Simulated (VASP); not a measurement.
# SiS5 (P6/mmm) in VASP: further runs

SiS5 is run at these levels: PBE; tasks: single point.

Program: VASP 6.6.1. These are calculated values, not measurements. Logs are shortened: lines on timing, memory, paths and dates and some standing lists are left out, and cuts for length are marked.

### 1 The cell of the first run

The structure is hexagonal, space group P6/mmm (No. 191). Conventional cell: a = 6.539 Å, b = 6.539 Å, c = 3.219 Å, α = 90.00°, β = 90.00°, γ = 120.00°. Within 4.2 Å of Si (site symmetry 6/mmm) lie 2 Si at 3.22 Å and 18 S at 3.64 to 3.78 Å. S (site symmetry -6m2) has 8 S at 2.48 to 3.22 Å within 3.3 Å. S (site symmetry mmm) has 10 S at 2.48 to 3.27 Å within 3.3 Å.

The cell was generated, and may not be a known phase.

### 2 Single point, PBE

The input, INCAR:

```
SYSTEM = SiS5
PREC = Accurate
ENCUT = 500
EDIFF = 1E-6
ISMEAR = 0
SIGMA = 0.1
LREAL = .False.
LASPH = .True.
NELM = 120
ALGO = Normal
ISIF = 2
LWAVE = .False.
LCHARG = .False.
GGA = PE
NBANDS = 26
GGA_COMPAT = .False.
```

The input, KPOINTS:

```
Automatic mesh
0
Gamma
  6 6 4
  0 0 0
```

The input, POSCAR:

```
SiS5
1.0
    6.5394887839      0.0000000000      0.0000000000
   -3.2697443919      5.6633634146      0.0000000000
    0.0000000000      0.0000000000      3.2191231378
Si S
1 5
Direct
    0.0000000000      0.0000000000      0.0000000000
    0.3333333333      0.6666666667      0.0000000000
    0.6666666667      0.3333333333      0.0000000000
    0.5000000000      0.0000000000      0.5000000000
    0.5000000000      0.5000000000      0.5000000000
    0.0000000000      0.5000000000      0.5000000000
```

Potentials or basis: VASP PAW PBE potentials, release 64 (Si, S).

The run is started by

```bash
> cat potpaw_PBE.64/Si/POTCAR potpaw_PBE.64/S/POTCAR > POTCAR
> mpirun -np 1 vasp_std > vasp.out
```

OUTCAR:

```text
SYSTEM = SiS5
   PREC = Accurate
   ENCUT = 500
   EDIFF = 1E-6
   ISMEAR = 0
   LREAL = .False.
   LASPH = .True.
   NELM = 120
   ISIF = 2
   GGA = PE

 ion  position               nearest neighbor table
   1  0.000  0.000  0.000-
   2  0.333  0.667  0.000-   4 2.48   4 2.48   6 2.48   6 2.48   5 2.48   5 2.48
   3  0.667  0.333  0.000-   4 2.48   4 2.48   6 2.48   6 2.48   5 2.48   5 2.48
   4  0.500  0.000  0.500-   2 2.48   3 2.48   2 2.48   3 2.48
   5  0.500  0.500  0.500-   2 2.48   3 2.48   2 2.48   3 2.48
   6  0.000  0.500  0.500-   2 2.48   3 2.48   2 2.48   3 2.48

  LATTYP: Found a hexagonal cell.
 ALAT       =     6.5394887839
 C/A-ratio  =     0.4922591420

  Lattice vectors:

 A1 = (   6.5394887839,   0.0000000000,   0.0000000000)
 A2 = (  -3.2697443919,   5.6633634146,   0.0000000000)
 A3 = (   0.0000000000,   0.0000000000,   3.2191231378)

Analysis of symmetry for initial positions (statically):
=====================================================================
 Subroutine PRICEL returns:
 Original cell was already a primitive cell.

 Routine SETGRP: Setting up the symmetry group for a
 hexagonal supercell.

 Subroutine GETGRP returns: Found 24 space group operations
 (whereof 24 operations were pure point group operations)
 out of a pool of 24 trial point group operations.

The static configuration has the point symmetry D_6h.

Analysis of symmetry for dynamics (positions and initial velocities):
=====================================================================
 Subroutine PRICEL returns:
 Original cell was already a primitive cell.

 Routine SETGRP: Setting up the symmetry group for a
 hexagonal supercell.

 Subroutine GETGRP returns: Found 24 space group operations
 (whereof 24 operations were pure point group operations)
 out of a pool of 24 trial point group operations.

The dynamic configuration has the point symmetry D_6h.

 Subroutine INISYM returns: Found 24 space group operations
 (whereof 24 operations are pure point group operations),
 and found     1 'primitive' translations

----------------------------------------------------------------------------------------

                                     Primitive cell

  volume of cell :     119.2218

  direct lattice vectors                    reciprocal lattice vectors
     6.539488784  0.000000000  0.000000000     0.152917152  0.088286759  0.000000000
    -3.269744392  5.663363415  0.000000000     0.000000000  0.176573518  0.000000000
     0.000000000  0.000000000  3.219123138     0.000000000  0.000000000  0.310643600

  length of vectors
     6.539488784  6.539488784  3.219123138     0.176573518  0.176573518  0.310643600

  position of ions in fractional coordinates (direct lattice)
     0.000000000  0.000000000  0.000000000
     0.333333333  0.666666667  0.000000000
     0.666666667  0.333333333  0.000000000
     0.500000000  0.000000000  0.500000000
     0.500000000  0.500000000  0.500000000
     1.000000000  0.500000000  0.500000000

  ion indices of the primitive-cell ions
   primitive index   ion index
                 1           1
                 2           2
                 3           3
                 4           4
                 5           5
                 6           6

----------------------------------------------------------------------------------------

 KPOINTS: Automatic mesh

Automatic generation of k-mesh.
 Grid dimensions read from file:
 generate k-points for:    6    6    4

 Generating k-lattice:

  Cartesian coordinates                     Fractional coordinates (reciprocal lattice)
     0.025486192  0.014714460  0.000000000     0.166666667 -0.000000000  0.000000000
     0.000000000  0.029428920  0.000000000     0.000000000  0.166666667  0.000000000
     0.000000000  0.000000000  0.077660900     0.000000000  0.000000000  0.250000000

  Length of vectors
     0.029428920  0.029428920  0.077660900

  Shift w.r.t. Gamma in fractional coordinates (k-lattice)
     0.000000000  0.000000000  0.000000000

 Subroutine IBZKPT returns following result:
 ===========================================

 Found     21 irreducible k-points:

 Following reciprocal coordinates:
            Coordinates               Weight
  0.000000  0.000000  0.000000      1.000000
  0.166667  0.000000  0.000000      6.000000
  0.333333  0.000000  0.000000      6.000000
  0.500000  0.000000  0.000000      3.000000
  0.166667  0.166667  0.000000      6.000000
  0.333333  0.166667  0.000000     12.000000
[... 13 lines left out ...]
  0.333333  0.166667  0.500000     12.000000
  0.333333  0.333333  0.500000      2.000000
   k-points           NKPTS =     21   k-points in BZ     NKDIM =     21   number of bands    NBANDS=     26
   number of dos      NEDOS =    301   number of ions     NIONS =      6
   total plane-waves  NPLWV =  55296
   dimension x,y,z NGX =    48 NGY =   48 NGZ =   24
   dimension x,y,z NGXF=    96 NGYF=   96 NGZF=   48
   ions per type =               1   5
   NGX,Y,Z   is equivalent  to a cutoff of  12.20, 12.20, 12.39 a.u.
   NGXF,Y,Z  is equivalent  to a cutoff of  24.40, 24.40, 24.79 a.u.
 SYSTEM =  SiS5
   PREC   = accura    normal or accurate (medium, high low for compatibility)
   ISTART =      0    job   : 0-new  1-cont  2-samecut
   ICHARG =      2    charge: 1-file 2-atom 10-const
   ISPIN  =      1    spin polarized calculation?
   LNONCOLLINEAR =      F non collinear calculations
   LSORBIT =      F    spin-orbit coupling
   LASPH  =      T    aspherical Exc in radial PAW
   ENCUT  =  500.0 eV  36.75 Ry    6.06 a.u.  11.92 11.92  5.87*2*pi/ulx,y,z
   NELM   =    120;   NELMIN=  2; NELMDL= -5     # of ELM steps
   EDIFF  = 0.1E-05   stopping-criterion for ELM
   LREAL  =      F    real-space projection
   EDIFFG = 0.1E-04   stopping-criterion for IOM
   NSW    =      0    number of steps for IOM
   IBRION =     -1    ionic relax: 0-MD 1-quasi-New 2-CG
   NFREE  =      0    steps in history (QN), initial steepest desc. (CG)
   ISIF   =      2    stress and relaxation
   ISYM   =      2    0-nonsym 1-usesym 2-fastsym
   POTIM  = 0.5000    time-step for ionic-motion
   TEBEG  =    0.0;   TEEND  =   0.0 temperature during run
   PSTRESS=    0.0 pullay stress
   NELECT =      34.0000    total number of electrons
   NUPDOWN=      -1.0000    fix difference up-down
   EMIN   =  10.00;   EMAX   =-10.00  energy-range for DOS
   EFERMI =   0.00;   METHOD = LEGACY
   ISMEAR =     0;   SIGMA  =   0.10  broadening in eV -4-tet -1-fermi 0-gaus
   EFERMI_NEDOS =   21; number of points for ismear=-14 and -15
   IALGO  =     38    algorithm
   IMIX   =      4    mixing-type and parameters
     AMIX     =   0.40;   BMIX     =  1.00
     AMIX_MAG =   1.60;   BMIX_MAG =  1.00
  volume/ion in A,a.u.               =      19.87       134.09
  Fermi-wavevector in a.u.,A,eV,Ry     =   1.077579  2.036329 15.798771  1.161177
  Thomas-Fermi vector in A             =   2.213495
   LORBIT       =      0    0 simple, 1 ext, 2 COOP (PROOUT), +10 PAW based schemes
   GGA     = PE    functional components
   LHFCALC =     F    Hartree Fock is set to
   AEXX    =    0.0000 exact exchange contribution
   IVDW    =     0    specifies the selected vdW correction
   LEPSILON=     F    determine dielectric tensor
   LRPA    =     F    only Hartree local field effects (RPA)
 non-spin polarized calculation
 Gauss-broadening in eV      SIGMA  =   0.10
  energy-cutoff  :      500.00
  volume of cell :      119.22
 maximum number of plane-waves:      3044
 NGX is ok and might be reduce to    48
   NGX = 23   NGY = 23   NGZ = 11

 number of electron      33.9999999 magnetization

 Free energy of the ion-electron system (eV)
  ---------------------------------------------------
  ext. energy  EPLUGINS =         0.00000000
  ---------------------------------------------------
  free energy    TOTEN  =       -19.97507441 eV

  energy without entropy =      -19.95581733  energy(sigma->0) =      -19.96544587

 E-fermi :   5.7582     XC(G=0):  -9.8275

 val. band max:        5.7137236634   @ k =   0.3333   0.1667   0.2500
 cond. band min:       5.7661533799   @ k =   0.3333   0.0000   0.0000
 fundamental gap:      0.0524297166
 Fermi energy:         5.7582011565

 k-point     1 :       0.0000    0.0000    0.0000
  band No.  band energies     occupation
      1     -11.4292      2.00000
      2      -9.1672      2.00000
      3      -7.8518      2.00000
      4      -7.8518      2.00000
      5      -3.2827      2.00000
      6      -1.9161      2.00000
[... 18 lines left out ...]
     25       9.9257      0.00000
     26      10.9707      0.00000

 k-point     2 :       0.1667    0.0000    0.0000
  band No.  band energies     occupation
      1     -11.3563      2.00000
      2      -9.5237      2.00000
      3      -7.8576      2.00000
      4      -7.4069      2.00000
      5      -3.6238      2.00000
      6      -2.0307      2.00000
[... 18 lines left out ...]
     25       9.8460      0.00000
     26      11.3462      0.00000

 k-point     3 :       0.3333    0.0000    0.0000
  band No.  band energies     occupation
      1     -11.1549      2.00000
      2     -10.0691      2.00000
      3      -7.8692      2.00000
      4      -6.6287      2.00000
      5      -4.2947      2.00000
      6      -2.2477      2.00000
[... 18 lines left out ...]
     25      10.0530      0.00000
     26      11.6892      0.00000

 k-point     4 :       0.5000    0.0000    0.0000
  band No.  band energies     occupation
      1     -10.9757      2.00000
      2     -10.3754      2.00000
      3      -7.8750      2.00000
      4      -6.1396      2.00000
      5      -4.7437      2.00000
      6      -2.3515      2.00000
[... 18 lines left out ...]
     25      10.6549      0.00000
     26      11.0872      0.00000

 k-point     5 :       0.1667    0.1667    0.0000
  band No.  band energies     occupation
      1     -11.2164      2.00000
      2      -9.9351      2.00000
      3      -7.8707      2.00000
      4      -6.8245      2.00000
      5      -4.1196      2.00000
      6      -2.1950      2.00000
[... 18 lines left out ...]
     25       9.8571      0.00000
     26      11.8246      0.00000

 k-point     6 :       0.3333    0.1667    0.0000
  band No.  band energies     occupation
      1     -10.9769      2.00000
      2     -10.3727      2.00000
      3      -7.8859      2.00000
      4      -6.1084      2.00000
      5      -4.7728      2.00000
      6      -2.3525      2.00000
[... 340 lines left out ...]
 k-point    18 :       0.5000    0.0000    0.5000
  band No.  band energies     occupation
      1      -8.2838      2.00000
      2      -7.9915      2.00000
      3      -7.8995      2.00000
      4      -7.3579      2.00000
      5      -6.5260      2.00000
      6      -1.5821      2.00000
[... 18 lines left out ...]
     25      11.0841      0.00000
     26      11.8920      0.00000

 k-point    19 :       0.1667    0.1667    0.5000
  band No.  band energies     occupation
      1      -8.4185      2.00000
      2      -8.1290      2.00000
      3      -7.8262      2.00000
      4      -6.9931      2.00000
      5      -6.5228      2.00000
      6      -2.3051      2.00000
[... 18 lines left out ...]
     25      11.8521      0.00000
     26      12.0544      0.00000

 k-point    20 :       0.3333    0.1667    0.5000
  band No.  band energies     occupation
      1      -8.2843      2.00000
      2      -7.9908      2.00000
      3      -7.9011      2.00000
      4      -7.3536      2.00000
      5      -6.5299      2.00000
      6      -1.6669      2.00000
[... 18 lines left out ...]
     25      11.3604      0.00000
     26      12.1472      0.00000

 k-point    21 :       0.3333    0.3333    0.5000
  band No.  band energies     occupation
      1      -8.1424      2.00000
      2      -8.1424      2.00000
      3      -7.6466      2.00000
      4      -7.6466      2.00000
      5      -6.5353      2.00000
      6      -1.7545      2.00000
[... 18 lines left out ...]
     25      11.7456      0.00000
     26      11.7456      0.00000

------------------------ aborting loop because EDIFF is reached ----------------------------------------

  FORCE on cell =-STRESS in cart. coord.  units (eV):
  Direction    XX          YY          ZZ          XY          YZ          ZX
  --------------------------------------------------------------------------------------
  -------------------------------------------------------------------------------------
  Total        0.1618377      0.1618377     -0.1381326      0.0000000     -0.0000000     -0.0000000
  in kB        2.1748759      2.1748759     -1.8563123      0.0000000     -0.0000000     -0.0000000
  external PRESSURE =       0.8311465 kB  Pullay stress =       0.0000000 kB

 VOLUME and BASIS-vectors are now :
 -----------------------------------------------------------------------------
  energy-cutoff  :      500.00
  volume of cell :      119.22
      direct lattice vectors                 reciprocal lattice vectors
     6.539488784  0.000000000  0.000000000     0.152917152  0.088286759  0.000000000
    -3.269744392  5.663363415  0.000000000     0.000000000  0.176573518  0.000000000
     0.000000000  0.000000000  3.219123138     0.000000000  0.000000000  0.310643600

 POSITION                                       TOTAL-FORCE (eV/Angst)
 -----------------------------------------------------------------------------------
      0.00000      0.00000      0.00000        -0.000000      0.000000      0.000000
     -0.00000      3.77558      0.00000        -0.000000      0.000000      0.000000
      3.26974      1.88779      0.00000         0.000000     -0.000000      0.000000
      3.26974      0.00000      1.60956        -0.000000      0.000000      0.000000
      1.63487      2.83168      1.60956        -0.000000      0.000000      0.000000
     -1.63487      2.83168      1.60956        -0.000000      0.000000      0.000000
 -----------------------------------------------------------------------------------
    total drift:                               -0.000000      0.000000     -0.000000

  FREE ENERGIE OF THE ION-ELECTRON SYSTEM (eV)
  ---------------------------------------------------
  free  energy   TOTEN  =       -19.9750744109 eV

  energy  without entropy=      -19.9558173322  energy(sigma->0) =      -19.96544587
```

Wall time 41 s (1 thread of Intel Xeon (Emerald Rapids), shared host); peak memory 0.23 GiB.

Results:

```
Free energy            : -19.9751 eV
Pressure               : 0.1 GPa
Band gap on the k mesh : zero (bands 17 and 18 overlap by 1.42 eV)
```

Caveat: the k points lie up to 0.49 Å⁻¹ apart, too coarse for converged energies and pressures of a metal.

### 3 Single point, PBE

This run uses another cell than the first one, of 19.74 Å³/atom.

The input, INCAR:

```
SYSTEM = SiS5
PREC = Accurate
ENCUT = 500
EDIFF = 1E-6
ISMEAR = 0
SIGMA = 0.1
LREAL = .FALSE.
LASPH = .TRUE.
NELM = 120
ALGO = Normal
ISIF = 2
LWAVE = .FALSE.
LCHARG = .FALSE.
GGA = PE
NBANDS = 26
GGA_COMPAT = .FALSE.
```

The input, KPOINTS:

```
regular mesh
0
G
  3 3 6
  0 0 0
```

POSCAR: that of step 2 with these lines changed.

```diff
@@ -2,5 +2,5 @@
 1.0
-    6.5394887839      0.0000000000      0.0000000000
-   -3.2697443919      5.6633634146      0.0000000000
-    0.0000000000      0.0000000000      3.2191231378
+    6.5693661266      0.0000000000      0.0000000000
+   -3.2846830633      5.6892379524      0.0000000000
+    0.0000000000      0.0000000000      3.1682682125
 Si S
```

Potentials or basis: VASP PAW PBE potentials, release 64 (Si, S).

The run is started by

```bash
> cat potpaw_PBE.64/Si/POTCAR potpaw_PBE.64/S/POTCAR > POTCAR
> mpirun -np 1 vasp_std > vasp.out
```

Wall time 28 s (1 thread of Intel Xeon 8481C, shared host); peak memory 0.22 GiB.

Results (log left out):

- Free energy: -20.0840 eV
- Pressure: -0.2 GPa
- Band gap on the k mesh: zero (bands 17 and 18 overlap by 1.76 eV)

Levels at points of the mesh, in eV from the Fermi level:
```csv
k point,band 15,band 16,band 17,band 18,band 19,band 20
"(0.00, 0.00, 0.00)",-1.16,-0.96,-0.96,-0.70,1.50,1.50
"(0.00, 0.00, 0.50)",-1.45,-1.24,-1.08,-1.08,-0.43,0.99
```

Caveat: the k points lie up to 0.37 Å⁻¹ apart, too coarse for converged energies and pressures of a metal.

The gap in the log of VASP goes by the Fermi energy; the results here count the filled bands.